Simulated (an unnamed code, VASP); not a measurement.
Fe: VASP beside the unnamed code

```
Fe
1.0
     0.00000    1.82016    1.82016
     1.82016    0.00000    1.82016
     1.82016    1.82016    0.00000
Fe
1
Direct
  0.00000 0.00000 0.00000
```

Alike in both runs: functional PBE; k mesh 20 × 20 × 20; occupations gaussian, width 0.1 eV; collinear spin.

The unnamed code relaxed the structure, and its values are those at the end. VASP's run is a single point on that final structure, the one shown.

|  | VASP | unnamed code |
| --- | --- | --- |
| version | VASP 6.6.1 | unnamed code |
| potentials or method | VASP PAW PBE potentials, release 64 (Fe) | scalar-relativistic, plane waves, PAW |
| plane-wave cutoff (eV) | 520 | 420 |
| valence electrons in the cell | 8 | 16 |

The unnamed code gave:

```
gap on the k mesh at the Fermi level (eV)                     : none
pressure (GPa)                                                : 0.0
net moment per atom (μB)                                      : 2.60
size of the moment on the site where the two differ most (μB) : 2.65
```

Problem. What did VASP give for the same quantities?

Solution. gap on the k mesh at the Fermi level (eV): none; pressure (GPa): -0.2; net moment per atom (μB): 2.60; size of the moment on the site where the two differ most (μB): 2.60.

Site moments also hang on the region over which each program counts them. A gap of «none» marks a metal or a gap that the smearing closes. VASP's potentials hold 8 valence electrons a cell and the unnamed code's 16, so a difference there can come from the potentials and not from the codes.

Run times:

|  | VASP | unnamed code |
| --- | --- | --- |
| wall time | not given | 90 s |
| run on | 1 core | 1 thread |
| processor | AMD EPYC 9R45 (Zen 5) | Intel Xeon at 2.5 GHz (Skylake/Cascade Lake) |
| launch command | `mpirun -np 1 vasp_std > vasp.out` | `dft run input.yaml --threads 1 --pin off --max-ram 2560MiB --backend cpu --events-out ev --progress --plain --runs-dir out` |

Each run was timed once on a shared host, so it is rough. The unnamed code's time covers its whole relaxation, of 4 steps. The unnamed code was a development build.
